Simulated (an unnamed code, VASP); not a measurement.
# Two plane-wave programs on OF3

```
O F
1.0
     4.42528    0.00000    0.00000
     0.00000    4.42528    0.00000
     0.00000    0.00000    4.42528
O F
2 6
Direct
  0.00000 0.00000 0.00000
  0.50000 0.50000 0.50000
  0.25000 0.00000 0.50000
  0.50000 0.75000 0.00000
  0.75000 0.00000 0.50000
  0.50000 0.25000 0.00000
  0.00000 0.50000 0.75000
  0.00000 0.50000 0.25000
```

Change from the starting cell: species swapped into the Nb3Te type (Pm-3n, No. 223).

Alike in both runs: functional PBE; dispersion D3(BJ); k mesh 4 × 4 × 4; occupations gaussian, width 0.1 eV; collinear spin.

The unnamed code relaxed the structure, and its values are those at the end. VASP's run is a single point on that final structure, the one shown.

|  | VASP | unnamed code |
| --- | --- | --- |
| version | VASP 6.6.1 | unnamed code |
| potentials or method | VASP PAW PBE potentials, release 64 (O, F) | scalar-relativistic, plane waves, PAW |
| plane-wave cutoff (eV) | 520 | 420 |
| valence electrons in the cell | 54 | 54 |

|  | VASP | unnamed code | unnamed code less VASP |
| --- | --- | --- | --- |
| gap on the k mesh at the Fermi level (eV) | none | none | - |
| pressure (GPa) | -0.4 | 0.2 | +0.58 |
| net moment per atom (μB) | 1.25 | 1.25 | 0.000 |
| size of the moment on the site where the two differ most (μB) | 1.96 | 2.24 | +0.284 |

Site moments also hang on the region over which each program counts them. A gap of «none» marks a metal or a gap that the smearing closes.

How long it took:

- unnamed code: 53 s of wall time on 1 thread of an Intel Xeon at 2.5 GHz (Skylake/Cascade Lake), started by `dft run input.yaml --threads 1 --pin off --max-ram 2560MiB --backend cpu --events-out ev --progress --plain --runs-dir out`.

Each time is that of a single run on a host shared with other jobs, which can slow it. The unnamed code's time covers its whole relaxation, of 7 steps. The unnamed code was a development build. These times show the scale of the cost.
